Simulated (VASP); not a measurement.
Write the native input for VASP 6.6.1 that does the following.

```
Task                   : single point
Functional             : PBEsol
Potentials or basis    : VASP PAW PBE potentials, release 64 (Th, H)
Cutoff                 : 500 eV
k mesh                 : 6 × 6 × 6
Occupations            : gaussian, width 0.05 eV
Spin                   : no spin polarisation
Dipole correction      : no
Further INCAR settings : ALGO = Normal; EDIFF = 1e-06; NBANDS = 14
```

The structure of ThH lies in POSCAR:

```
ThH
1.0
    0.0000000000      2.5948296929      2.5948296929
    2.5948296929      0.0000000000      2.5948296929
    2.5948296929      2.5948296929      0.0000000000
Th H
1 1
Direct
    0.5000000000      0.5000000000      0.5000000000
    0.0000000000      0.0000000000      0.0000000000
```

The input as run:

INCAR

```
SYSTEM = ThH
ALGO = Normal ; EDIFF = 1E-6
ENCUT = 500 ; GGA = PS
GGA_COMPAT = .False. ; ISIF = 2
ISMEAR = 0 ; LASPH = .True.
LCHARG = .False. ; LMAXMIX = 6
LREAL = .False. ; LWAVE = .False.
NBANDS = 14 ; NELM = 200
PREC = Accurate ; SIGMA = 0.05
```

KPOINTS

```
k-points
0
Gamma
  6 6 6
  0 0 0
```

Potentials or basis: VASP PAW PBE potentials, release 64 (Th, H).

Command:

```console
$ cat potpaw_PBE.64/Th/POTCAR potpaw_PBE.64/H/POTCAR > POTCAR
$ mpirun -np 1 vasp_std > vasp.out
```

It gave:

* Pressure: -3.1 GPa
* Band gap on the k mesh: zero (an odd number of electrons rules out a gap without spin polarisation)

Caveat: the cell stands under tension; the PAW data sets were made with another functional, which shifts forces and pressure a little; spin-orbit coupling is left out, which moves the levels of the heavy elements; an odd number of electrons without spin polarisation forces a metal; a magnetic or distorted state may lie lower.

It took 8.3 s on 1 thread of AMD EPYC 7R13 Processor (Zen 3) (shared host), peak memory 0.14 GiB.
